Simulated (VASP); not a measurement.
# Ti (Fm-3m) in VASP: further runs, part 3 of 3

VASP 6.6.1. The steps go on from the part before.

## (6) Single point, PBE, collinear spin (17.38 Å³/atom)

This run uses another cell than the first one, of 17.38 Å³/atom.

File INCAR:

```
SYSTEM = Ti
PREC = Accurate ; ENCUT = 520
EDIFF = 1E-7 ; ISMEAR = 0
SIGMA = 0.15 ; LREAL = .False.
LASPH = .True. ; NELM = 150
ALGO = Normal ; ISIF = 2
LWAVE = .False. ; LCHARG = .False.
ISPIN = 2 ; MAGMOM = 0.25
LORBIT = 11 ; NUPDOWN = 0.25
LMAXMIX = 4 ; GGA = PE
NBANDS = 16
```

File KPOINTS:

```
regular mesh
0
Gamma
  20 20 20
  0 0 0
```

File POSCAR:

```
Ti
1.0
    0.0000000000      2.0559779607      2.0559779607
    2.0559779607      0.0000000000      2.0559779607
    2.0559779607      2.0559779607      0.0000000000
Ti
1
Direct
    0.0000000000      0.0000000000      0.0000000000
```

Potentials or basis: VASP PAW PBE potentials, release 64 (Ti_sv).

Launch:

```sh
$ cat potpaw_PBE.64/Ti_sv/POTCAR > POTCAR
$ mpirun -np 1 vasp_std > vasp.out
```

OUTCAR:

```text
SYSTEM = Ti
   PREC = Accurate
   ENCUT = 520
   EDIFF = 1E-7
   ISMEAR = 0
   LREAL = .False.
   LASPH = .True.
   NELM = 150
   ISIF = 2
   ISPIN = 2
   LORBIT = 11
   NUPDOWN = 0.25
   GGA = PE

 ion  position               nearest neighbor table
   1  0.000  0.000  0.000-

  LATTYP: Found a face centered cubic cell.
 ALAT       =     4.1119559214

  Lattice vectors:

 A1 = (   0.0000000000,   2.0559779607,   2.0559779607)
 A2 = (   2.0559779607,   0.0000000000,   2.0559779607)
 A3 = (   2.0559779607,   2.0559779607,   0.0000000000)

Analysis of symmetry for initial positions (statically):
=====================================================================
 Subroutine PRICEL returns:
 Original cell was already a primitive cell.

 Routine SETGRP: Setting up the symmetry group for a
 face centered cubic supercell.

 Subroutine GETGRP returns: Found 48 space group operations
 (whereof 48 operations were pure point group operations)
 out of a pool of 48 trial point group operations.

The static configuration has the point symmetry O_h .

Analysis of symmetry for dynamics (positions and initial velocities):
=====================================================================
 Subroutine PRICEL returns:
 Original cell was already a primitive cell.

 Routine SETGRP: Setting up the symmetry group for a
 face centered cubic supercell.

 Subroutine GETGRP returns: Found 48 space group operations
 (whereof 48 operations were pure point group operations)
 out of a pool of 48 trial point group operations.

The dynamic configuration has the point symmetry O_h .

Analysis of structural, dynamic, and magnetic symmetry:
=====================================================================
 Subroutine PRICEL returns:
 Original cell was already a primitive cell.

 Routine SETGRP: Setting up the symmetry group for a
 face centered cubic supercell.

[... 128 lines left out ...]
   LHFCALC =     F    Hartree Fock is set to
   AEXX    =    0.0000 exact exchange contribution
   IVDW    =     0    specifies the selected vdW correction
   LEPSILON=     F    determine dielectric tensor
   LRPA    =     F    only Hartree local field effects (RPA)
 spin polarized calculation
 Gauss-broadening in eV      SIGMA  =   0.15
  energy-cutoff  :      520.00
  volume of cell :       17.38
 maximum number of plane-waves:       495
 NGX is ok and might be reduce to    24

 number of electron      12.0000002 magnetization       0.2500000

 Free energy of the ion-electron system (eV)
  ---------------------------------------------------
  ext. energy  EPLUGINS =         0.00000000
  ---------------------------------------------------
  free energy    TOTEN  =        -7.78139817 eV

  energy without entropy =       -7.76200995  energy(sigma->0) =       -7.77170406

 E-fermi :   8.1669     XC(G=0): -11.4935

 val. band max:        8.2663832475   @ k =  -0.1000   0.1500   0.0500
 cond. band min:       8.1703084330   @ k =   0.3500   0.1000   0.0500
 fundamental gap:     -0.0960748145
 Fermi energy:         8.2674516705

 spin component 1

 k-point     1 :       0.0000    0.0000    0.0000
  band No.  band energies     occupation
      1     -48.5682      1.00000
      2     -24.4283      1.00000
      3     -24.4283      1.00000
      4     -24.4283      1.00000
      5       2.0240      1.00000
      6       8.9942      0.00000
[... 435 lines left out ...]
      5       5.1279      1.00000
      6       8.1504      0.86505
[... 8 lines left out ...]
     15      30.2315      0.00000
     16      30.7022      0.00000

 [... further k-points ...]

 spin component 2

 k-point     1 :       0.0000    0.0000    0.0000
  band No.  band energies     occupation
      1     -48.4207      1.00000
      2     -24.2816      1.00000
      3     -24.2816      1.00000
      4     -24.2816      1.00000
      5       2.2141      1.00000
      6       9.1866      0.00000
[... 435 lines left out ...]
      5       5.3286      1.00000
      6       8.3362      0.05526
[... 8 lines left out ...]
     15      30.3875      0.00000
     16      30.8793      0.00000

 [... further k-points ...]
[... 5 lines left out ...]
  --------------------------------------------------------------------------------------
  -------------------------------------------------------------------------------------
  Total       -0.0036550     -0.0036550     -0.0036550      0.0000000     -0.0000000     -0.0000000
  in kB       -0.3369052     -0.3369052     -0.3369052      0.0000000     -0.0000000     -0.0000000
  external PRESSURE =      -0.3369052 kB  Pullay stress =       0.0000000 kB

 VOLUME and BASIS-vectors are now :
 -----------------------------------------------------------------------------
  energy-cutoff  :      520.00
  volume of cell :       17.38
      direct lattice vectors                 reciprocal lattice vectors
     0.000000000  2.055977961  2.055977961    -0.243193268  0.243193268  0.243193268
     2.055977961  0.000000000  2.055977961     0.243193268 -0.243193268  0.243193268
     2.055977961  2.055977961  0.000000000     0.243193268  0.243193268 -0.243193268

 POSITION                                       TOTAL-FORCE (eV/Angst)
 -----------------------------------------------------------------------------------
      0.00000      0.00000      0.00000         0.000000      0.000000      0.000000
 -----------------------------------------------------------------------------------
    total drift:                               -0.000000      0.000000      0.000000

  FREE ENERGIE OF THE ION-ELECTRON SYSTEM (eV)
  ---------------------------------------------------
  free  energy   TOTEN  =        -7.7813981704 eV

  energy  without entropy=       -7.7620099541  energy(sigma->0) =       -7.77170406

 total charge

# of ion       s       p       d       tot
------------------------------------------
    1        2.247   6.119   1.889  10.255

 magnetization (x)

# of ion       s       p       d       tot
------------------------------------------
    1        0.002   0.018   0.148   0.169
```

OSZICAR:

```text
N       E                     dE             d eps       ncg     rms          rms(c)
DAV:   1     0.900736440107E+02    0.90074E+02   -0.56626E+03 16440   0.857E+02
DAV:   2    -0.469711970547E+01   -0.94771E+02   -0.90648E+02 18176   0.249E+02
DAV:   3    -0.871266272901E+01   -0.40155E+01   -0.39921E+01 19264   0.516E+01
DAV:   4    -0.878652823623E+01   -0.73866E-01   -0.73833E-01 19960   0.660E+00
DAV:   5    -0.878801391777E+01   -0.14857E-02   -0.14857E-02 19248   0.822E-01    0.833E+00
DAV:   6    -0.778375491682E+01    0.10043E+01   -0.11025E+00 16944   0.161E+01    0.217E+00
DAV:   7    -0.777111825880E+01    0.12637E-01   -0.10519E-01 22112   0.312E+00    0.134E+00
DAV:   8    -0.777925831264E+01   -0.81401E-02   -0.40444E-02 16408   0.213E+00    0.529E-01
DAV:   9    -0.778131203705E+01   -0.20537E-02   -0.42871E-03 21384   0.621E-01    0.104E-01
DAV:  10    -0.778138060172E+01   -0.68565E-04   -0.31286E-04 21160   0.180E-01    0.574E-02
DAV:  11    -0.778140133488E+01   -0.20733E-04   -0.62528E-05 17096   0.626E-02    0.194E-02
DAV:  12    -0.778139856606E+01    0.27688E-05   -0.11040E-05 18472   0.296E-02    0.467E-03
DAV:  13    -0.778139794003E+01    0.62603E-06   -0.52666E-07 18848   0.689E-03    0.251E-03
DAV:  14    -0.778139813393E+01   -0.19390E-06   -0.24602E-07 21728   0.293E-03    0.536E-04
DAV:  15    -0.778139817039E+01   -0.36461E-07   -0.56178E-08 12648   0.136E-03
   1 F= -.77813982E+01 E0= -.77717041E+01  d E =-.193882E-01  mag=     0.2500
```

Wall time 49 s (1 thread of Intel Xeon 6975P-C (Granite Rapids), shared host); peak memory 0.22 GiB.

Results:

```
Free energy                                           : -7.7814 eV
Pressure                                              : 0.0 GPa
Net moment                                            : 0.25 μB per cell
Site moments                                          : Ti +0.17 μB
Valence electrons inside the program's atomic spheres : Ti 10.26
```

Caveat: the total moment is fixed, so each spin has its own Fermi level and the state may be an excited one.

## (7) Overview

```tsv
fixed moment (μB)	cell	pressure (GPa)	moment (μB)
0.25	a = 2.965 Å, angles 60.0°, 1 atom	-5.6	0.25
1.0	a = 2.965 Å, angles 60.0°, 1 atom	-3.5	1.00
0.75	a = 2.965 Å, angles 60.0°, 1 atom	-4.5	0.75
0.5	a = 2.965 Å, angles 60.0°, 1 atom	-5.2	0.50
0.25	a = 2.908 Å, angles 60.0°, 1 atom	0.0	0.25
```

Alike in all rows: task single point; level PBE; potentials or basis VASP PAW PBE potentials, release 64 (Ti_sv); spin collinear; k mesh 20 × 20 × 20; cutoff (eV) 520; smearing gaussian 0.15 eV.

Caveats: the total moment is fixed, so each spin has its own Fermi level and the state may be an excited one; the cell stands under tension (at least some runs).

Absolute energies hang on the potentials; compare differences alone.
